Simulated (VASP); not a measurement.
# In2Te2PtSe2 (an interface model) in VASP: single point with PBEsol+D3(BJ)

Aim: the single point of In2Te2PtSe2 (an interface model) with PBEsol+D3(BJ).

Program: VASP 6.6.1. These are calculated values, not measurements. Logs are shortened: lines on timing, memory, paths and dates and some standing lists are left out, and cuts for length are marked.

## Step 1: The cell of the first run

The cell holds layers of an interface, 7 atoms: a = 3.938 Å, b = 3.938 Å, c = 26.340 Å, α = 90.00°, β = 90.00°, γ = 120.00°.

## Step 2: Single point, PBEsol+D3(BJ)

Contents of INCAR:

```
SYSTEM = In2Te2PtSe2
ALGO = Normal
DIPOL = 0.5 0.5 0.495
EDIFF = 1E-6
ENCUT = 400
GGA = PS
GGA_COMPAT = .False.
IDIPOL = 3
ISIF = 2
ISMEAR = 0
IVDW = 12
LASPH = .True.
LCHARG = .False.
LDIPOL = .True.
LREAL = .False.
LWAVE = .False.
NBANDS = 39
NELM = 120
NELMDL = -8
PREC = Accurate
SIGMA = 0.04
```

Contents of KPOINTS:

```
k-points
0
Gamma
  12 12 1
  0 0 0
```

Contents of POSCAR:

```
In2Te2PtSe2
1.0
    3.9382096233      0.0000000000      0.0000000000
   -1.9691048117      3.4105895792      0.0000000000
    0.0000000000      0.0000000000     26.3400000000
Te Pt Se In
2 1 2 2
Direct
    0.3333333333      0.6666666667      0.2949662055
    0.6666666667      0.3333333333      0.4001248495
    0.0000000000      0.0000000000      0.3477141519
    0.0000000000      0.0000000000      0.5038400392
    0.0000000000      0.0000000000      0.7078803217
    0.3333333333      0.6666666667      0.5537620213
    0.3333333333      0.6666666667      0.6583031475
```

Potentials or basis: VASP PAW PBE potentials, release 64 (Te, Pt, Se, In_d).

The run is started by

```sh
> cat potpaw_PBE.64/Te/POTCAR potpaw_PBE.64/Pt/POTCAR potpaw_PBE.64/Se/POTCAR potpaw_PBE.64/In_d/POTCAR > POTCAR
> mpirun -np 1 vasp_std > vasp.out
```

OUTCAR:

```text
SYSTEM = In2Te2PtSe2
   EDIFF = 1E-6
   ENCUT = 400
   GGA = PS
   ISIF = 2
   ISMEAR = 0
   IVDW = 12
   LASPH = .True.
   LREAL = .False.
   NELM = 120
   NELMDL = -8
   PREC = Accurate
 IVDW          = 12

 ion  position               nearest neighbor table
   1  0.333  0.667  0.295-   3 2.66   3 2.66   3 2.66   2 3.58   2 3.58   2 3.58
   2  0.667  0.333  0.400-   3 2.66   3 2.66   3 2.66   1 3.58   1 3.58   1 3.58
   3  0.000  0.000  0.348-   2 2.66   2 2.66   2 2.66   1 2.66   1 2.66   1 2.66
   4  0.000  0.000  0.504-   6 2.63   6 2.63   6 2.63
   5  0.000  0.000  0.708-   7 2.62   7 2.62   7 2.62
   6  0.333  0.667  0.554-   4 2.63   4 2.63   4 2.63   7 2.75
   7  0.333  0.667  0.658-   5 2.62   5 2.62   5 2.62   6 2.75

  LATTYP: Found a hexagonal cell.
 ALAT       =     3.9382096233
 C/A-ratio  =     6.6883184288

  Lattice vectors:

 A1 = (   3.9382096233,   0.0000000000,   0.0000000000)
 A2 = (  -1.9691048117,   3.4105895792,   0.0000000000)
 A3 = (   0.0000000000,   0.0000000000,  26.3400000000)

Analysis of symmetry for initial positions (statically):
=====================================================================
 Subroutine PRICEL returns:
 Original cell was already a primitive cell.

 Routine SETGRP: Setting up the symmetry group for a
 hexagonal supercell.

 Subroutine GETGRP returns: Found  6 space group operations
 (whereof  6 operations were pure point group operations)
 out of a pool of 24 trial point group operations.

The static configuration has the point symmetry C_3v.

Analysis of symmetry for dynamics (positions and initial velocities):
=====================================================================
 Subroutine PRICEL returns:
 Original cell was already a primitive cell.

 Routine SETGRP: Setting up the symmetry group for a
 hexagonal supercell.

 Subroutine GETGRP returns: Found  6 space group operations
 (whereof  6 operations were pure point group operations)
 out of a pool of 24 trial point group operations.

The dynamic configuration has the point symmetry C_3v.

 Subroutine INISYM returns: Found  6 space group operations
 (whereof  6 operations are pure point group operations),
 and found     1 'primitive' translations

----------------------------------------------------------------------------------------

                                     Primitive cell

  volume of cell :     353.7888

  direct lattice vectors                    reciprocal lattice vectors
     3.938209623  0.000000000  0.000000000     0.253922492  0.146602219  0.000000000
[... 105 lines left out ...]
   ISMEAR =     0;   SIGMA  =   0.04  broadening in eV -4-tet -1-fermi 0-gaus
   EFERMI_NEDOS =   21; number of points for ismear=-14 and -15
   IALGO  =     38    algorithm
   IMIX   =      4    mixing-type and parameters
     AMIX     =   0.40;   BMIX     =  1.00
     AMIX_MAG =   1.60;   BMIX_MAG =  1.00
  volume/ion in A,a.u.               =      50.54       341.07
  Fermi-wavevector in a.u.,A,eV,Ry     =   0.906172  1.712416 11.172389  0.821147
  Thomas-Fermi vector in A             =   2.029828
   LORBIT       =      0    0 simple, 1 ext, 2 COOP (PROOUT), +10 PAW based schemes
   GGA     = PS    functional components
   LHFCALC =     F    Hartree Fock is set to
   AEXX    =    0.0000 exact exchange contribution
   IVDW    =    12    specifies the selected vdW correction
   LEPSILON=     F    determine dielectric tensor
   LRPA    =     F    only Hartree local field effects (RPA)
 non-spin polarized calculation
 Gauss-broadening in eV      SIGMA  =   0.04
  energy-cutoff  :      400.00
  volume of cell :      353.79
 maximum number of plane-waves:      6473
 NGX is ok and might be reduce to    28
   NGX = 13   NGY = 13   NGZ = 85

 dipolmoment           0.000000      0.000000     -0.014088 electrons x Angstroem

 number of electron      60.0000004 magnetization

 dipolmoment           0.000000      0.000000      0.009903 electrons x Angstroem

 Free energy of the ion-electron system (eV)
  ---------------------------------------------------
  ext. energy  EPLUGINS =         0.00000000
  ---------------------------------------------------
  free energy    TOTEN  =       -30.55191911 eV

  energy without entropy =      -30.55191911  energy(sigma->0) =      -30.55191911

 E-fermi :   1.1941     XC(G=0):  -5.5761

 val. band max:        0.9674188815   @ k =   0.0833   0.0833   0.0000
 cond. band min:       1.5162321583   @ k =   0.2500   0.2500   0.0000
 fundamental gap:      0.5488132768
 Fermi energy:         1.1940703081

 k-point     1 :       0.0000    0.0000    0.0000
  band No.  band energies     occupation
      1     -14.2420      2.00000
      2     -14.0340      2.00000
      3     -14.0340      2.00000
      4     -13.9427      2.00000
      5     -13.9427      2.00000
      6     -13.9206      2.00000
[... 787 lines left out ...]
     38       6.3520      0.00000
     39       7.1455      0.00000

------------------------ aborting loop because EDIFF is reached ----------------------------------------

 vacuum level on the upper side and lower side of the slab       (xc-potential included)        -0.096        -0.239

 Edisp (eV)   -2.22592

 E8    (eV) :    -1.5406

  FORCE on cell =-STRESS in cart. coord.  units (eV):
  Direction    XX          YY          ZZ          XY          YZ          ZX
  --------------------------------------------------------------------------------------
  -------------------------------------------------------------------------------------
  Total       0.22475     0.22475    -0.04883    -0.00000    -0.00000    -0.00000
  in kB       1.01780     1.01780    -0.22113    -0.00000    -0.00000    -0.00000
  external pressure =        0.60 kB  Pullay stress =        0.00 kB

 VOLUME and BASIS-vectors are now :
 -----------------------------------------------------------------------------
  energy-cutoff  :      400.00
  volume of cell :      353.79
      direct lattice vectors                 reciprocal lattice vectors
     3.938209623  0.000000000  0.000000000     0.253922492  0.146602219  0.000000000
    -1.969104812  3.410589579  0.000000000     0.000000000  0.293204438  0.000000000
     0.000000000  0.000000000 26.340000000     0.000000000  0.000000000  0.037965072

 POSITION                                       TOTAL-FORCE (eV/Angst)
 -----------------------------------------------------------------------------------
     -0.00000      2.27373      7.76941        -0.000000     -0.000000      0.000324
      1.96910      1.13686     10.53929         0.000000      0.000000      0.001512
      0.00000      0.00000      9.15879         0.000000      0.000000      0.000657
      0.00000      0.00000     13.27115         0.000000      0.000000     -0.018576
      0.00000      0.00000     18.64557         0.000000     -0.000000      0.018994
     -0.00000      2.27373     14.58609        -0.000000     -0.000000      0.016045
     -0.00000      2.27373     17.33970         0.000000      0.000000     -0.018956
 -----------------------------------------------------------------------------------
    total drift:                               -0.000000     -0.000000      0.001239

  FREE ENERGIE OF THE ION-ELECTRON SYSTEM (eV)
  ---------------------------------------------------
  free  energy   TOTEN  =       -32.7778357284 eV

  energy  without entropy=      -32.7778357284  energy(sigma->0) =      -32.77783573

 vacuum level on the upper side and lower side of the slab         5.639         5.491
```

OSZICAR:

```text
N       E                     dE             d eps       ncg     rms          rms(c)
DAV:   1     0.448498212705E+03    0.44850E+03   -0.21891E+04  1594   0.112E+03
DAV:   2     0.197369456905E+02   -0.42876E+03   -0.41293E+03  1734   0.289E+02
DAV:   3    -0.294139694731E+02   -0.49151E+02   -0.48183E+02  1876   0.127E+02
[... 20 lines left out ...]
DAV:  24    -0.305519047800E+02   -0.12224E-04   -0.73473E-07  1300   0.333E-03    0.118E-03
DAV:  25    -0.305519102265E+02   -0.54465E-05   -0.10517E-07  1215   0.326E-03    0.111E-03
DAV:  26    -0.305519147366E+02   -0.45101E-05   -0.63142E-08  1120   0.247E-03    0.984E-04
DAV:  27    -0.305519182932E+02   -0.35565E-05   -0.83406E-08  1098   0.174E-03    0.529E-04
DAV:  28    -0.305519191055E+02   -0.81235E-06   -0.26726E-08  1088   0.802E-04
   1 F= -.32777836E+02 E0= -.32777836E+02  d E =-.107021E-16
```

Run time: 7.4 min. Hardware: 1 thread of Intel Xeon 8259CL, shared host; peak memory 0.48 GiB.

What came out:

- Free energy: -32.7778 eV
- Largest force: 0.019 eV/Å
- Band gap on the k mesh: 0.55 eV (least direct gap 0.98 eV)
- Dispersion energy per atom: -0.318 eV

Forces on the atoms (eV/Å):
```
Te   0.000  0.000  0.000
Te   0.000  0.000  0.002
Pt   0.000  0.000  0.001
Se   0.000  0.000 -0.019
Se   0.000  0.000  0.019
In   0.000  0.000  0.016
In   0.000  0.000 -0.019
```

Caveat: the PAW data sets were made with another functional, which shifts forces and pressure a little; spin-orbit coupling is left out, which moves the levels of the heavy elements.
